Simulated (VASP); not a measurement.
# Al48O71 (a cell with a defect) in VASP: a series of runs, part 2 of 3

VASP 6.6.1.

**3. Single point, PBEsol**

File INCAR:

```
PREC = Accurate ; ENCUT = 520
EDIFF = 1E-6 ; ISMEAR = -1
SIGMA = 0.05 ; LREAL = Auto
LASPH = T ; NELM = 60
ALGO = Normal ; ISIF = 2
LWAVE = F ; LCHARG = F
GGA = PS ; NELECT = 568.0
ISYM = 0 ; NBANDS = 350
LUSENCCL = F
```

File KPOINTS:

```
Automatic mesh
0
Gamma
  1 1 1
  0.25 0.25 0.25
```

File POSCAR:

```
Al48O71
1.0
    9.5478620000      0.0000000000      0.0000000000
   -4.7739310000      8.2686910000      0.0000000000
    0.0000000000      0.0000000000     13.0135760000
Al O
48 71
Direct
    0.3343060000      0.1672820000      0.1848420000
    0.3348970000      0.6666700000      0.1855330000
    0.8344740000      0.1668750000      0.1848320000
    0.8347170000      0.6675570000      0.1849040000
    0.1670560000      0.3344370000      0.0203040000
    0.1675500000      0.8344230000      0.0200420000
[... 111 lines left out ...]
    0.6676720000      0.4877730000      0.9159940000
    0.6677520000      0.9874210000      0.9161120000
```

Potentials or basis: VASP PAW PBE potentials, release 64 (Al, O).

Started as:

```bash
> cat potpaw_PBE.64/Al/POTCAR potpaw_PBE.64/O/POTCAR > POTCAR
> mpirun -np 1 vasp_std > vasp.out
```

Wall time 8 min (1 × NVIDIA H100 80GB with 1 thread of AMD EPYC 7R13 (Zen 3), shared host); peak memory 2.6 GiB.

The run converged. Its results:

| Quantity | Value |
| --- | --- |
| Free energy | -949.6544 eV |
| Largest force | 0.043 eV/Å |

Forces in eV/Å, atoms in the order of the input:
```
Al   0.000 -0.003 -0.001
Al  -0.002  0.002 -0.002
Al  -0.004  0.004  0.000
Al   0.000  0.002  0.000
Al  -0.004  0.007 -0.008
Al   0.000  0.012 -0.009
Al   0.001  0.002 -0.009
Al  -0.002  0.008 -0.011
Al   0.004 -0.005  0.006
Al  -0.003 -0.003  0.007
Al   0.006 -0.007  0.023
Al   0.002 -0.003  0.008
Al   0.002 -0.002 -0.002
Al  -0.010  0.000 -0.003
Al  -0.012  0.027  0.021
Al   0.001 -0.004 -0.002
Al   0.007 -0.002 -0.002
Al  -0.007  0.003  0.000
Al   0.000  0.008 -0.004
Al   0.001  0.000  0.006
Al   0.005  0.000  0.006
Al   0.004 -0.002  0.011
Al   0.003 -0.001  0.007
Al  -0.001  0.000  0.011
Al   0.003 -0.017  0.000
Al   0.001 -0.003  0.002
Al   0.000 -0.001  0.002
Al   0.030 -0.001 -0.015
Al  -0.003  0.002 -0.005
Al  -0.003  0.001 -0.005
Al  -0.003  0.000 -0.003
Al  -0.008 -0.003 -0.018
Al  -0.001  0.003 -0.003
Al   0.003 -0.003 -0.002
Al  -0.005  0.002  0.001
Al  -0.016 -0.004 -0.015
Al  -0.001  0.002  0.005
Al   0.007 -0.002  0.003
Al  -0.003  0.007 -0.002
Al  -0.001 -0.015  0.012
Al   0.002 -0.002  0.004
Al   0.005  0.000  0.001
Al   0.002 -0.003  0.004
Al   0.003  0.002  0.002
Al   0.008  0.005 -0.004
Al  -0.002  0.004  0.002
Al  -0.004  0.001 -0.009
Al   0.004  0.001 -0.002
O   -0.005  0.005 -0.002
O   -0.004  0.001 -0.007
O   -0.008  0.005 -0.004
O   -0.013  0.007 -0.013
O   -0.003  0.003 -0.002
O   -0.001  0.003 -0.004
O   -0.004  0.003  0.000
O   -0.004  0.002 -0.004
O    0.002  0.000  0.004
O    0.001 -0.007 -0.001
O   -0.004 -0.009 -0.001
O   -0.003 -0.006 -0.007
O    0.004  0.007 -0.009
O    0.008  0.002 -0.003
O    0.015  0.007 -0.010
O    0.001  0.006 -0.001
O    0.005  0.000  0.006
O    0.006 -0.004  0.001
O    0.005  0.001  0.007
O    0.005 -0.004  0.001
O    0.003  0.004  0.001
O    0.010  0.008 -0.003
O    0.004  0.009 -0.001
O   -0.007  0.004 -0.005
O   -0.001  0.001 -0.004
O    0.009 -0.025 -0.028
O   -0.015 -0.002 -0.007
O    0.002 -0.001  0.001
O    0.015  0.019 -0.009
O   -0.013  0.009 -0.013
O   -0.001  0.004  0.003
O    0.000  0.008  0.002
O    0.006  0.004  0.002
O    0.004  0.007  0.004
O    0.000  0.012  0.010
O    0.003  0.001  0.002
O    0.009  0.022  0.012
O    0.016 -0.004  0.010
O   -0.004  0.004 -0.006
O   -0.005 -0.007  0.000
O   -0.004 -0.010  0.002
O   -0.005 -0.008 -0.001
O   -0.007 -0.012  0.001
O   -0.015 -0.008  0.005
O   -0.002  0.012 -0.014
O   -0.006  0.006 -0.003
O    0.000  0.004  0.000
O    0.003 -0.014 -0.010
O    0.012 -0.001  0.002
O    0.014  0.003  0.014
O    0.007  0.007  0.004
O   -0.004 -0.006 -0.007
O   -0.001 -0.005  0.001
O   -0.001 -0.003 -0.002
O   -0.004 -0.014 -0.006
O   -0.005 -0.006  0.000
O   -0.002 -0.003 -0.006
O   -0.004 -0.002  0.001
O   -0.005 -0.004 -0.005
O    0.007 -0.006  0.003
O   -0.025 -0.003  0.034
O    0.001  0.002  0.007
O   -0.002 -0.012  0.006
O   -0.001 -0.004  0.001
O   -0.011 -0.011  0.006
O   -0.005 -0.005  0.001
O   -0.002 -0.004  0.006
O    0.003 -0.001  0.008
O    0.005  0.000  0.005
O    0.010 -0.007  0.012
O    0.002 -0.005  0.008
```

Levels at points of the mesh, in eV from the Fermi level:
| k point | band 280 | band 281 | band 282 | band 283 | band 284 | band 285 | band 286 | band 287 | band 288 | band 289 |
| --- | --- | --- | --- | --- | --- | --- | --- | --- | --- | --- |
| (0.25, 0.25, 0.25) | -1.42 | -1.37 | -1.35 | -1.33 | -1.25 | 2.40 | 5.72 | 5.85 | 6.28 | 6.64 |

Caveat: the cell carries a net charge on a neutralising background, which shifts energy and pressure; the cell is charged against a uniform background, so pressure and absolute levels hang on convention; the PAW data sets were made with another functional, which shifts forces and pressure a little.

**4. Single point, PBEsol, collinear spin**

File INCAR:

```
ALGO = Normal
EDIFF = 1E-6
ENCUT = 520
GGA = PS
ISIF = 2
ISMEAR = -1
ISPIN = 2
ISYM = 0
LASPH = T
LCHARG = F
LORBIT = 11
LREAL = Auto
LUSENCCL = F
LWAVE = F
MAGMOM = 0 0 0 0 0 0 0 0 0 0 0 0 0 0 0.25 0 0 0 0 0 0 0 0 0 0 0 0 0.25 0 0 0 0 0 0 0 0.25 0 0 0 0.25 0 0 0 0 0 0 0 0 0 0 0 0 0 0 0 0 0 0 0 0 0 0 0 0 0 0 0 0 0 0 0 0 0 0 0 0 0 0 0 0 0 0 0 0 0 0 0 0 0 0 0 0 0 0 0 0 0 0 0 0 0 0 0 0 0 0 0 0 0 0 0 0 0 0 0 0 0 0 0
NBANDS = 354
NELECT = 569.0
NELM = 150
PREC = Accurate
SIGMA = 0.05
```

KPOINTS is that of step 3.

File POSCAR:

```
Al48O71
1.0
    9.5478620000      0.0000000000      0.0000000000
   -4.7739310000      8.2686910000      0.0000000000
    0.0000000000      0.0000000000     13.0135760000
Al O
48 71
Direct
    0.3339510000      0.1672290000      0.1851600000
    0.3343110000      0.6669800000      0.1854820000
    0.8340800000      0.1671540000      0.1851800000
    0.8341000000      0.6672950000      0.1851940000
    0.1671350000      0.3340200000      0.0193390000
    0.1672980000      0.8340050000      0.0194040000
[... 111 lines left out ...]
    0.6673830000      0.4870440000      0.9163130000
    0.6674750000      0.9869130000      0.9164170000
```

Started as:

```bash
> cat potpaw_PBE.64/Al/POTCAR potpaw_PBE.64/O/POTCAR > POTCAR
> mpirun -np 1 vasp_std > vasp.out
```

Wall time 17 min (1 × NVIDIA H100 80GB with 1 thread of AMD EPYC 7R13 (Zen 3), shared host); peak memory 3.7 GiB.

The run converged. Its results:

```yaml
Free_energy: -940.8618 eV
Largest_force: 0.023 eV/Å
Net_moment: 1.00 μB per cell
Site_moments: Al -0.00, +0.00, +0.04, +0.01 (each value once); O +0.00, -0.00, +0.01, +0.02 (each value once) μB
Valence_electrons_inside_the_program's_atomic_spheres: Al 0.71, 0.72, 0.73 (each value once); O 5.16, 5.17, 5.15, 5.18, 5.14 (each value once)
```

Forces in eV/Å, atoms in the order of the input:
```
Al  -0.002  0.001 -0.005
Al  -0.001  0.000 -0.003
Al  -0.004  0.001 -0.003
Al  -0.002  0.000 -0.002
Al  -0.001  0.005 -0.007
Al   0.002  0.004 -0.005
Al  -0.002  0.006 -0.003
Al  -0.001  0.004 -0.002
Al   0.002  0.000  0.000
Al   0.001  0.000  0.002
Al   0.000 -0.009 -0.002
Al   0.001  0.001 -0.002
Al  -0.003  0.003 -0.004
Al   0.004  0.000 -0.005
Al  -0.007  0.007  0.002
Al  -0.008  0.001 -0.004
Al   0.001  0.004 -0.001
Al  -0.002  0.002 -0.007
Al   0.000  0.004 -0.005
Al  -0.007  0.002 -0.002
Al   0.001 -0.002  0.003
Al   0.003 -0.002  0.000
Al   0.003 -0.001  0.003
Al   0.001 -0.001  0.001
Al  -0.005 -0.003  0.006
Al   0.010 -0.001  0.008
Al  -0.001 -0.004  0.004
Al   0.015 -0.003 -0.008
Al  -0.001  0.000 -0.004
Al  -0.001 -0.001  0.002
Al  -0.004 -0.003  0.000
Al  -0.008 -0.002 -0.007
Al  -0.001 -0.001 -0.003
Al   0.004  0.001  0.000
Al   0.001  0.002  0.000
Al  -0.004  0.004 -0.001
Al  -0.002  0.000  0.003
Al   0.002  0.000  0.001
Al   0.003  0.001  0.000
Al   0.002  0.003  0.001
Al   0.001  0.000  0.002
Al   0.004 -0.004  0.001
Al   0.000 -0.001  0.002
Al   0.003 -0.001  0.003
Al   0.000  0.005  0.002
Al   0.003  0.002  0.000
Al   0.000 -0.001  0.004
Al   0.001  0.001  0.003
O   -0.002  0.000 -0.003
O   -0.003  0.001  0.000
O   -0.003  0.001 -0.003
O   -0.002  0.003 -0.003
O   -0.003  0.003  0.001
O   -0.003  0.001 -0.002
O   -0.002  0.001 -0.002
O   -0.001  0.004 -0.001
O    0.003 -0.001  0.004
O    0.001 -0.004  0.011
O    0.001 -0.005  0.003
O    0.005 -0.002  0.005
O    0.005  0.007  0.003
O    0.005  0.004  0.002
O    0.004  0.011  0.004
O    0.005  0.006  0.003
O    0.004 -0.001  0.003
O    0.003 -0.002  0.005
O    0.003 -0.001  0.005
O    0.002 -0.003  0.004
O    0.005  0.008  0.000
O    0.007  0.008  0.000
O    0.001  0.011  0.003
O    0.000  0.004 -0.006
O   -0.002  0.002 -0.002
O   -0.001 -0.002 -0.011
O   -0.003  0.002  0.001
O    0.001 -0.001  0.001
O    0.010  0.006 -0.007
O    0.004  0.006  0.010
O    0.004 -0.001  0.001
O    0.004  0.004 -0.001
O    0.005  0.004 -0.006
O    0.005  0.004 -0.003
O    0.004  0.008 -0.001
O   -0.004  0.002 -0.003
O    0.000  0.011  0.007
O    0.005 -0.001 -0.001
O   -0.002  0.004 -0.004
O   -0.004 -0.005  0.004
O   -0.006 -0.006  0.001
O   -0.004 -0.008  0.003
O   -0.004 -0.008  0.001
O   -0.017  0.007  0.005
O   -0.010  0.003 -0.006
O    0.004 -0.003  0.002
O   -0.023  0.002 -0.003
O    0.014 -0.017 -0.005
O   -0.004  0.004  0.001
O    0.004 -0.003  0.007
O    0.013 -0.015  0.005
O   -0.006 -0.007 -0.006
O   -0.006 -0.001  0.001
O   -0.010 -0.006  0.008
O   -0.006 -0.008  0.001
O   -0.005 -0.001 -0.004
O   -0.004  0.000 -0.005
O   -0.002  0.000 -0.005
O   -0.006 -0.001 -0.008
O    0.004  0.003  0.001
O    0.000 -0.003  0.010
O    0.002 -0.002  0.002
O    0.004 -0.003 -0.005
O    0.001 -0.005  0.000
O   -0.003 -0.009  0.001
O   -0.003 -0.011  0.000
O   -0.001 -0.004  0.001
O    0.001 -0.004  0.001
O   -0.001 -0.007  0.002
O    0.003 -0.005  0.004
O    0.001 -0.004  0.002
```

Levels at points of the mesh, in eV from the Fermi level:
Spin up:
```tsv
k point	band 281	band 282	band 283	band 284	band 285	band 286	band 287	band 288	band 289	band 290
(0.25, 0.25, 0.25)	-3.27	-3.26	-3.24	-3.17	-0.69	3.51	3.69	4.22	4.51	4.86
```
Spin down:
```tsv
k point	band 280	band 281	band 282	band 283	band 284	band 285	band 286	band 287	band 288	band 289
(0.25, 0.25, 0.25)	-3.33	-3.26	-3.26	-3.24	-3.17	0.69	3.89	4.17	4.43	4.79
```

Caveat: the cell carries a net charge on a neutralising background, which shifts energy and pressure; the cell is charged against a uniform background, so pressure and absolute levels hang on convention; the PAW data sets were made with another functional, which shifts forces and pressure a little.

[end of part 2 of 3]
